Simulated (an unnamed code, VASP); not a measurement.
One calculation of AlN, two programs

File INCAR:

```
SYSTEM = AlN
PREC = Accurate
ENCUT = 520
EDIFF = 1E-6
ISMEAR = 0
SIGMA = 0.05
LREAL = .False.
LASPH = .True.
NELM = 60
ALGO = Normal
ISIF = 2
LWAVE = .False.
LCHARG = .True.
LELF = .True.
LVHAR = .True.
NBANDS = 26
```

File KPOINTS:

```
regular mesh
0
Gamma
  8 6 4
  0 0 0
```

Contents of POSCAR:

```
AlN
1.0
   -1.6378403119      2.8368226349      0.0000000000
    0.0000000000      0.0000000000      4.1006264518
    4.9135209358      2.8368226349      0.0000000000
Al N
4 4
Direct
    0.5189273641      0.7500000000      0.1477393026
    1.0000000000      0.7500000000      0.6666666667
    0.0000000000      0.2500000000      0.3333333333
    0.5000000000      0.2500000000      0.8333333333
    0.5000000000      0.2500000000      0.1666666667
    1.0000000000      0.2500000000      0.6666666667
    0.0000000000      0.7500000000      0.3333333333
    0.5000000000      0.7500000000      0.8333333333
```

Input for the unnamed code:

```yaml
crystal:
  lattice:
    - [-1.6378403119, 2.8368226349, 0.0]
    - [0.0, 0.0, 4.1006264518]
    - [4.9135209358, 2.8368226349, 0.0]
  atoms:
    - { symbol: Al, position: [0.5189273641, 0.75, 0.1477393026] }
    - { symbol: Al, position: [1.0, 0.75, 0.6666666667] }
    - { symbol: Al, position: [0.0, 0.25, 0.3333333333] }
    - { symbol: Al, position: [0.5, 0.25, 0.8333333333] }
    - { symbol: "N", position: [0.5, 0.25, 0.1666666667] }
    - { symbol: "N", position: [1.0, 0.25, 0.6666666667] }
    - { symbol: "N", position: [0.0, 0.75, 0.3333333333] }
    - { symbol: "N", position: [0.5, 0.75, 0.8333333333] }
basis:
  ecutwfc: 420
kpoints:
  mp_grid: { grid: [8, 6, 4] }
hamiltonian:
  xc: lda
  pseudopotentials: { kind: paw, paw: { folder: soft_1 } }
scf:
  occupations: { method: gaussian, width: 0.05 }
output:
  forces: true
  stress: true
  eigenvalues: true
```

Alike in both runs: task single point; functional LDA; k mesh 8 × 6 × 4; occupations gaussian, width 0.05 eV; no spin polarisation.

```csv
,VASP,unnamed code
version,VASP 6.6.1,unnamed code
potentials or method,"VASP PAW LDA potentials, release 64 (Al, N), cutoff 520 eV","scalar-relativistic, plane waves, PAW"
valence electrons in the cell,32,32
```

```tsv
	VASP	unnamed code	unnamed code less VASP
gap on the k mesh at the Fermi level (eV)	3.51	3.50	-0.005
least direct gap on the mesh (eV)	3.51	3.50	-0.005
pressure (GPa)	1.4	0.7	-0.65
traceless stress, the component that is largest in VASP (GPa)	3.22	3.13	-0.098
rms of the force components (eV/Å)	0.693	0.685	-0.0087
```

LDA's correlation is that of Perdew and Zunger in VASP and of Perdew and Wang (1992) in the unnamed code. Atom by atom the forces differ by 0.010 eV/Å (rms over components).

Time and hardware:

|  | unnamed code | VASP |
| --- | --- | --- |
| wall time | 10 s | not given |
| run on | 2 threads | 1 core |
| processor | Arm Neoverse N1 | Intel Xeon Platinum 8375C (Ice Lake) |
| launch command | `dft run input.yaml --threads 2 --pin off --max-ram 4096MiB --backend cpu --events-out ev --progress --plain --runs-dir out` | `mpirun -np 1 vasp_std > vasp.out` |

Each run was timed once on a host shared with other jobs, which can slow it. A run may also have computed things that aren't shown. The unnamed code was a development build. These times show the scale of the cost.
